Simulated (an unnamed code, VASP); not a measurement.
**One calculation of RbCl, two programs**

```xyz
2
Lattice="0.0000 3.2298 3.2298 3.2298 0.0000 3.2298 3.2298 3.2298 0.0000" Properties=species:S:1:pos:R:3 pbc="T T T"
Rb    0.0000    0.0000    0.0000
Cl    3.2298    3.2298    3.2298
```

Change from the starting cell: volume scaled by 0.96.

Alike in both runs: task single point; functional PBEsol; k mesh 7 × 7 × 7; occupations fermi-dirac, width 0.02 eV; no spin polarisation.

```csv
,VASP,unnamed code
version,VASP 6.6.1,unnamed code
potentials or method,"VASP PAW PBE potentials, release 64 (Rb_sv, Cl), cutoff 500 eV","all-electron LAPW, scalar-relativistic"
```

```csv
,VASP,unnamed code,unnamed code less VASP
gap on the k mesh at the Fermi level (eV),5.01,5.01,+0.005
pressure (GPa),0.7,0.7,-0.02
```

VASP's potentials were made for PBE, not for PBEsol. The unnamed code ran all-electron here, and VASP with PAW potentials.

How long it took:

|  | VASP | unnamed code |
| --- | --- | --- |
| wall time | not given | 3.1 s |
| run on | 1 core | 1 thread |
| processor | Intel Xeon 8259CL | Intel Xeon 6975P-C (Granite Rapids) |
| launch command | `mpirun -np 1 vasp_std > vasp.out` | `dft run input.yaml --threads 1 --pin off --max-ram 3072MiB --backend cpu --events-out ev --progress --plain --runs-dir out` |

Each run was timed once on a host shared with other jobs, which can slow it. A run may also have computed things that aren't shown. The unnamed code was a development build.
